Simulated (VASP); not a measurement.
# CsPdCl3 (Pm-3m) in VASP: further runs, part 2 of 2

VASP 6.6.1. The steps go on from the part before.

## 4. Single point, LDA

This run uses another cell than the first one, of 24.40 Å³/atom.

The input, INCAR:

```
SYSTEM = CsPdCl3
PREC     = Accurate       ! precision mode
ENCUT    = 500            ! plane-wave cutoff, eV
EDIFF    = 1E-6           ! SCF threshold, eV
ISMEAR   = 1              ! smearing method
SIGMA    = 0.1            ! smearing width, eV
LREAL    = .FALSE.        ! projectors in reciprocal space
LASPH    = .TRUE.         ! aspherical terms in the spheres
NELM     = 120            ! most SCF steps
ALGO     = Normal         ! electronic algorithm
ISIF     = 2              ! what is computed and relaxed
LWAVE    = .FALSE.        ! write WAVECAR
LCHARG   = .FALSE.        ! write CHGCAR
NBANDS   = 28             ! bands
GGA_COMPAT= .FALSE.
```

The input, KPOINTS:

```
regular mesh
0
G
  5 5 5
  0 0 0
```

The input, POSCAR:

```
CsPdCl3
1.0
    4.9598638957      0.0000000000      0.0000000000
    0.0000000000      4.9598638957      0.0000000000
    0.0000000000      0.0000000000      4.9598638957
Cs Pd Cl
1 1 3
Direct
    0.5000000000      0.5000000000      0.5000000000
    0.0000000000      0.0000000000      0.0000000000
    0.0000000000      0.0000000000      0.5000000000
    0.5000000000      0.0000000000      0.0000000000
    0.0000000000      0.5000000000      0.0000000000
```

Potentials or basis: VASP PAW LDA potentials, release 64 (Cs_sv, Pd, Cl).

Started as:

```
$ cat potpaw_LDA.64/Cs_sv/POTCAR potpaw_LDA.64/Pd/POTCAR potpaw_LDA.64/Cl/POTCAR > POTCAR
$ mpirun -np 1 vasp_std > vasp.out
```

OUTCAR:

```text
SYSTEM = CsPdCl3
   PREC = Accurate
   ENCUT = 500
   EDIFF = 1E-6
   ISMEAR = 1
   LREAL = .FALSE.
   LASPH = .TRUE.
   NELM = 120
   ISIF = 2

 ion  position               nearest neighbor table
   1  0.500  0.500  0.500-
   2  0.000  0.000  0.000-   3 2.48   4 2.48   5 2.48   3 2.48   5 2.48   4 2.48
   3  0.000  0.000  0.500-   2 2.48   2 2.48
   4  0.500  0.000  0.000-   2 2.48   2 2.48
   5  0.000  0.500  0.000-   2 2.48   2 2.48

  LATTYP: Found a simple cubic cell.
 ALAT       =     4.9598638957

  Lattice vectors:

 A1 = (   4.9598638957,   0.0000000000,   0.0000000000)
 A2 = (   0.0000000000,   4.9598638957,   0.0000000000)
 A3 = (   0.0000000000,   0.0000000000,   4.9598638957)

Analysis of symmetry for initial positions (statically):
=====================================================================
 Subroutine PRICEL returns:
 Original cell was already a primitive cell.

 Routine SETGRP: Setting up the symmetry group for a
 simple cubic supercell.

 Subroutine GETGRP returns: Found 48 space group operations
 (whereof 48 operations were pure point group operations)
 out of a pool of 48 trial point group operations.

The static configuration has the point symmetry O_h .

Analysis of symmetry for dynamics (positions and initial velocities):
=====================================================================
 Subroutine PRICEL returns:
 Original cell was already a primitive cell.

 Routine SETGRP: Setting up the symmetry group for a
 simple cubic supercell.

 Subroutine GETGRP returns: Found 48 space group operations
 (whereof 48 operations were pure point group operations)
 out of a pool of 48 trial point group operations.

The dynamic configuration has the point symmetry O_h .

 Subroutine INISYM returns: Found 48 space group operations
 (whereof 48 operations are pure point group operations),
 and found     1 'primitive' translations

----------------------------------------------------------------------------------------

                                     Primitive cell

  volume of cell :     122.0139

  direct lattice vectors                    reciprocal lattice vectors
     4.959863896  0.000000000  0.000000000     0.201618436  0.000000000  0.000000000
     0.000000000  4.959863896  0.000000000     0.000000000  0.201618436  0.000000000
     0.000000000  0.000000000  4.959863896     0.000000000  0.000000000  0.201618436

  length of vectors
     4.959863896  4.959863896  4.959863896     0.201618436  0.201618436  0.201618436

  position of ions in fractional coordinates (direct lattice)
     0.500000000  0.500000000  0.500000000
     0.000000000  0.000000000  0.000000000
     0.000000000  0.000000000  0.500000000
     0.500000000  0.000000000  0.000000000
     0.000000000  0.500000000  0.000000000

  ion indices of the primitive-cell ions
   primitive index   ion index
                 1           1
                 2           2
                 3           3
                 4           4
                 5           5

----------------------------------------------------------------------------------------

 KPOINTS: regular mesh

Automatic generation of k-mesh.
 Grid dimensions read from file:
 generate k-points for:    5    5    5

 Generating k-lattice:

  Cartesian coordinates                     Fractional coordinates (reciprocal lattice)
     0.040323687  0.000000000  0.000000000     0.200000000  0.000000000  0.000000000
     0.000000000  0.040323687  0.000000000     0.000000000  0.200000000  0.000000000
     0.000000000  0.000000000  0.040323687     0.000000000  0.000000000  0.200000000

  Length of vectors
     0.040323687  0.040323687  0.040323687

  Shift w.r.t. Gamma in fractional coordinates (k-lattice)
     0.000000000  0.000000000  0.000000000

 Subroutine IBZKPT returns following result:
 ===========================================

 Found     10 irreducible k-points:

 Following reciprocal coordinates:
            Coordinates               Weight
  0.000000  0.000000  0.000000      1.000000
  0.200000  0.000000  0.000000      6.000000
  0.400000  0.000000  0.000000      6.000000
  0.200000  0.200000  0.000000     12.000000
  0.400000  0.200000  0.000000     24.000000
  0.400000  0.400000  0.000000     12.000000
  0.200000  0.200000  0.200000      8.000000
  0.400000  0.200000  0.200000     24.000000
  0.400000  0.400000  0.200000     24.000000
  0.400000  0.400000  0.400000      8.000000
   k-points           NKPTS =     10   k-points in BZ     NKDIM =     10   number of bands    NBANDS=     28
   number of dos      NEDOS =    301   number of ions     NIONS =      5
   total plane-waves  NPLWV =  46656
   dimension x,y,z NGX =    36 NGY =   36 NGZ =   36
   dimension x,y,z NGXF=    72 NGYF=   72 NGZF=   72
   ions per type =               1   1   3
   NGX,Y,Z   is equivalent  to a cutoff of  12.07, 12.07, 12.07 a.u.
   NGXF,Y,Z  is equivalent  to a cutoff of  24.13, 24.13, 24.13 a.u.
 SYSTEM =  CsPdCl3
   PREC   = accura    normal or accurate (medium, high low for compatibility)
   ISTART =      0    job   : 0-new  1-cont  2-samecut
   ICHARG =      2    charge: 1-file 2-atom 10-const
   ISPIN  =      1    spin polarized calculation?
   LNONCOLLINEAR =      F non collinear calculations
   LSORBIT =      F    spin-orbit coupling
   LASPH  =      T    aspherical Exc in radial PAW
   ENCUT  =  500.0 eV  36.75 Ry    6.06 a.u.   9.04  9.04  9.04*2*pi/ulx,y,z
   NELM   =    120;   NELMIN=  2; NELMDL= -5     # of ELM steps
   EDIFF  = 0.1E-05   stopping-criterion for ELM
   LREAL  =      F    real-space projection
   EDIFFG = 0.1E-04   stopping-criterion for IOM
   NSW    =      0    number of steps for IOM
   IBRION =     -1    ionic relax: 0-MD 1-quasi-New 2-CG
   NFREE  =      0    steps in history (QN), initial steepest desc. (CG)
   ISIF   =      2    stress and relaxation
   ISYM   =      2    0-nonsym 1-usesym 2-fastsym
   POTIM  = 0.5000    time-step for ionic-motion
   TEBEG  =    0.0;   TEEND  =   0.0 temperature during run
   PSTRESS=    0.0 pullay stress
   NELECT =      40.0000    total number of electrons
   NUPDOWN=      -1.0000    fix difference up-down
   EMIN   =  10.00;   EMAX   =-10.00  energy-range for DOS
   EFERMI =   0.00;   METHOD = LEGACY
   ISMEAR =     1;   SIGMA  =   0.10  broadening in eV -4-tet -1-fermi 0-gaus
   EFERMI_NEDOS =   21; number of points for ismear=-14 and -15
   IALGO  =     38    algorithm
   IMIX   =      4    mixing-type and parameters
     AMIX     =   0.40;   BMIX     =  1.00
     AMIX_MAG =   1.60;   BMIX_MAG =  1.00
  volume/ion in A,a.u.               =      24.40       164.68
  Fermi-wavevector in a.u.,A,eV,Ry     =   1.128821  2.133162 17.337044  1.274237
  Thomas-Fermi vector in A             =   2.265512
   LORBIT       =      0    0 simple, 1 ext, 2 COOP (PROOUT), +10 PAW based schemes
   GGA     = CA    functional components
   LHFCALC =     F    Hartree Fock is set to
   AEXX    =    0.0000 exact exchange contribution
   IVDW    =     0    specifies the selected vdW correction
   LEPSILON=     F    determine dielectric tensor
   LRPA    =     F    only Hartree local field effects (RPA)
 non-spin polarized calculation
 Methfessel and Paxton  Order N= 1 SIGMA  =   0.10
  energy-cutoff  :      500.00
  volume of cell :      122.01
 maximum number of plane-waves:      3116
   NGX = 19   NGY = 19   NGZ = 19

 number of electron      40.0000014 magnetization

 Free energy of the ion-electron system (eV)
  ---------------------------------------------------
  ext. energy  EPLUGINS =         0.00000000
  ---------------------------------------------------
  free energy    TOTEN  =       -20.11410013 eV

  energy without entropy =      -20.11711215  energy(sigma->0) =      -20.11510413

 E-fermi :   2.3948     XC(G=0):  -9.7947

 val. band max:        2.3390834696   @ k =   0.2000   0.2000   0.0000
 cond. band min:       2.5779309964   @ k =   0.4000   0.4000   0.2000
 fundamental gap:      0.2388475267
 Fermi energy:         2.3948158845

 k-point     1 :       0.0000    0.0000    0.0000
  band No.  band energies     occupation
      1     -17.1581      2.00000
      2     -12.4533      2.00000
      3     -11.7330      2.00000
      4     -11.7330      2.00000
      5      -4.2266      2.00000
      6      -4.2266      2.00000
[... 299 lines left out ...]
     27      10.8499      0.00000
     28      10.8499      0.00000

------------------------ aborting loop because EDIFF is reached ----------------------------------------

  FORCE on cell =-STRESS in cart. coord.  units (eV):
  Direction    XX          YY          ZZ          XY          YZ          ZX
  --------------------------------------------------------------------------------------
  -------------------------------------------------------------------------------------
  Total       -2.1498941     -2.1498941     -2.1498941      0.0000000     -0.0000000      0.0000000
  in kB      -28.2304868    -28.2304868    -28.2304868      0.0000000     -0.0000000      0.0000000
  external PRESSURE =     -28.2304868 kB  Pullay stress =       0.0000000 kB

 VOLUME and BASIS-vectors are now :
 -----------------------------------------------------------------------------
  energy-cutoff  :      500.00
  volume of cell :      122.01
      direct lattice vectors                 reciprocal lattice vectors
     4.959863896  0.000000000  0.000000000     0.201618436  0.000000000  0.000000000
     0.000000000  4.959863896  0.000000000     0.000000000  0.201618436  0.000000000
     0.000000000  0.000000000  4.959863896     0.000000000  0.000000000  0.201618436

 POSITION                                       TOTAL-FORCE (eV/Angst)
 -----------------------------------------------------------------------------------
      2.47993      2.47993      2.47993         0.000000      0.000000      0.000000
      0.00000      0.00000      0.00000         0.000000      0.000000      0.000000
      0.00000      0.00000      2.47993         0.000000      0.000000      0.000000
      2.47993      0.00000      0.00000         0.000000      0.000000      0.000000
      0.00000      2.47993      0.00000         0.000000      0.000000      0.000000
 -----------------------------------------------------------------------------------
    total drift:                                0.000000      0.000000     -0.000000

  FREE ENERGIE OF THE ION-ELECTRON SYSTEM (eV)
  ---------------------------------------------------
  free  energy   TOTEN  =       -20.1141001272 eV

  energy  without entropy=      -20.1171121479  energy(sigma->0) =      -20.11510413
```

Run time: 22 s. Hardware: 1 thread of Intel Xeon 8481C, shared host; peak memory 0.19 GiB.

Results:

```
Free energy            : -20.1141 eV
Pressure               : -2.8 GPa
Band gap on the k mesh : zero (bands 20 and 21 overlap by 3.15 eV)
```

Caveat: spin-orbit coupling is left out, which moves the levels of the heavy elements.

## 5. The runs side by side

```csv
cell,gap on the mesh (eV),pressure (GPa)
"a = 5.097 Å, 5 atoms",none,-5.7
"a = 5.063 Å, 5 atoms",none,-5.1
"a = 4.960 Å, 5 atoms",none,-2.8
```

Alike in all rows: task single point; level LDA; potentials or basis VASP PAW LDA potentials, release 64 (Cs_sv, Pd, Cl); no spin polarisation; k mesh 5 × 5 × 5; cutoff (eV) 500; smearing methfessel-paxton 0.1 eV.

Caveats: spin-orbit coupling is left out, which moves the levels of the heavy elements; the cell stands under tension (at least some runs).

Absolute energies hang on the potentials; compare differences alone.

The gap in the log of VASP goes by the Fermi energy; the results here count the filled bands.